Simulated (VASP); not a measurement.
Input of a VASP 6.6.1 run:

The input INCAR:

```
PREC = Accurate ; ENCUT = 500
EDIFF = 1E-6 ; ISMEAR = 0
SIGMA = 0.2 ; LREAL = F
LASPH = T ; NELM = 120
ALGO = Normal ; ISIF = 2
LWAVE = F ; LCHARG = F
GGA = PE ; NBANDS = 45
GGA_COMPAT = F
```

The input KPOINTS:

```
regular mesh
0
Gamma
  4 4 3
```

The input POSCAR:

```
TaIr2PtAu3
1.0
    5.2356975914      0.0000000000      0.0000000000
    0.0000000000      5.2356975914      0.0000000000
    0.0000000000      0.0000000000      6.9450843798
Ta Ir Pt Au
1 2 1 3
Direct
    0.0000000000      0.0000000000      0.5000000000
    0.0000000000      0.0000000000      0.1727525077
    0.0000000000      0.0000000000      0.8272474923
    0.5000000000      0.5000000000      0.0000000000
    0.5000000000      0.5000000000      0.5000000000
    0.0000000000      0.5000000000      0.5000000000
    0.5000000000      0.0000000000      0.5000000000
```

Potentials or basis: VASP PAW PBE potentials, release 64 (Ta_pv, Ir, Pt, Au).

The run is started by

```sh
$ cat potpaw_PBE.64/Ta_pv/POTCAR potpaw_PBE.64/Ir/POTCAR potpaw_PBE.64/Pt/POTCAR potpaw_PBE.64/Au/POTCAR > POTCAR
$ mpirun -np 1 vasp_std > vasp.out
```

Question: What does it give for the band gap on the k mesh?

Answer: Zero (bands 36 and 37 overlap by 1.12 eV).

Question: What does it give for the pressure?

Answer: 0.3 GPa.

Forces in eV/Å, atoms in the order of the input:
```
Ta   0.000  0.000  0.000
Ir   0.000  0.000 -0.067
Ir   0.000  0.000  0.067
Pt   0.000  0.000  0.000
Au   0.000  0.000  0.000
Au   0.000  0.000  0.000
Au   0.000  0.000  0.000
```

Caveat: spin-orbit coupling is left out, which moves the levels of the heavy elements.

Time and hardware: the PBE single point behind this (7 atoms in its input) took 2.6 min (wall time) on one MPI rank of Intel Xeon 8481C. The host was shared with other jobs.
